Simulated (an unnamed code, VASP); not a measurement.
SrTi2O4 in VASP and in the unnamed code

```
Sr Ti O
1.0
     3.93645    0.00000    0.00000
    -1.96822    3.40907    0.00000
     0.00000    0.00000    9.06299
Sr Ti O
1 2 4
Direct
  0.00000 0.00000 0.50000
  0.00000 0.00000 0.10941
  0.00000 0.00000 0.89059
  0.33333 0.66667 0.50000
  0.66667 0.33333 0.50000
  0.33333 0.66667 0.00000
  0.66667 0.33333 0.00000
```

Alike in both runs: functional PBE; k mesh 4 × 4 × 2; occupations gaussian, width 0.15 eV; collinear spin.

The unnamed code relaxed the structure, and its values are those at the end. VASP's run is a single point on that final structure, the one shown.

```csv
,VASP,unnamed code
version,VASP 6.6.1,unnamed code
potentials or method,"VASP PAW PBE potentials, release 64 (Sr_sv, Ti_sv, O_h)","scalar-relativistic, plane waves, PAW"
plane-wave cutoff (eV),1340,420
valence electrons in the cell,58,58
```

The unnamed code gave:

| Property | Result |
| --- | --- |
| gap on the k mesh at the Fermi level (eV) | none |
| pressure (GPa) | 0.2 |
| rms of the force components (eV/Å) | 0.001 |
| net moment per atom (μB) | 0.00 |

Task: Estimate VASP's values.

Result: gap on the k mesh at the Fermi level (eV): none; pressure (GPa): 1.1; rms of the force components (eV/Å): 0.173; net moment per atom (μB): 0.00.

A gap of «none» marks a metal or a gap that the smearing closes. One of these differences is far larger than is usual between the two programs; its cause wasn't traced. The unnamed code's warnings: seeded moment not kept.

The k mesh is coarse, so the values compare programs but aren't converged.

Run times:

|  | VASP | unnamed code |
| --- | --- | --- |
| wall time | not given | 26 s |
| run on | 1 core | 1 thread |
| processor | Intel Xeon Platinum 8259CL (Skylake/Cascade Lake) | Intel Xeon 6975P-C (Granite Rapids) |
| launch command | `mpirun -np 1 vasp_std > vasp.out` | `dft run input.yaml --threads 1 --pin off --max-ram 2560MiB --backend cpu --events-out ev --progress --plain --runs-dir out` |

Each time is that of a single run on a shared host, so it is rough. The unnamed code's time covers its whole relaxation, of 8 steps. The unnamed code was a development build. These times show the scale of the cost.
